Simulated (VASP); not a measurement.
Set up this calculation in VASP 6.6.1, as the native input.

- Task: single point
- Functional: LDA
- Potentials or basis: VASP PAW LDA potentials, release 64 (Sr_sv, Al, Ge_d)
- Cutoff: 500 eV
- k mesh: 5 × 5 × 2
- Occupations: fermi-dirac, width 0.05 eV
- Spin: no spin polarisation
- Dipole correction: no
- Further INCAR settings: ALGO = Normal; EDIFF = 1e-06; NBANDS = 30

The structure of Sr2Al3Ge lies in POSCAR:

```
Sr2Al3Ge
1.0
    4.4198820000      0.0000000000      0.0000000000
   -2.2099410000      3.8277300937      0.0000000000
    0.0000000000      0.0000000000      9.6284860000
Sr Al Ge
2 3 1
Direct
    0.3333330000      0.6666670000      0.2516720000
    0.3333330000      0.6666670000      0.7483280000
    0.6666670000      0.3333330000      0.5000000000
    0.0000000000      0.0000000000      0.0000000000
    0.0000000000      0.0000000000      0.5000000000
    0.6666670000      0.3333330000      0.0000000000
```

The input as run:

INCAR

```
SYSTEM = Sr2Al3Ge
  PREC = Accurate
  ENCUT = 500
  EDIFF = 1E-6
  ISMEAR = -1
  SIGMA = 0.05
  LREAL = .FALSE.
  LASPH = .TRUE.
  NELM = 120
  ALGO = Normal
  ISIF = 2
  LWAVE = .FALSE.
  LCHARG = .TRUE.
  LELF = .TRUE.
  LVHAR = .TRUE.
  NBANDS = 30
  GGA_COMPAT = .FALSE.
```

KPOINTS

```
regular mesh
0
G
  5 5 2
  0 0 0
```

Potentials or basis: VASP PAW LDA potentials, release 64 (Sr_sv, Al, Ge_d).

Command:

```bash
$ cat potpaw_LDA.64/Sr_sv/POTCAR potpaw_LDA.64/Al/POTCAR potpaw_LDA.64/Ge_d/POTCAR > POTCAR
$ mpirun -np 1 vasp_std > vasp.out
```

It gave:

The pressure is -2.8 GPa, the largest force is 0.003 eV/Å and the band gap on the k mesh is zero (an odd number of electrons rules out a gap without spin polarisation).

Wall time 50 s on 1 thread of Intel Xeon 8481C, with other jobs on the host, peak memory 0.23 GiB.
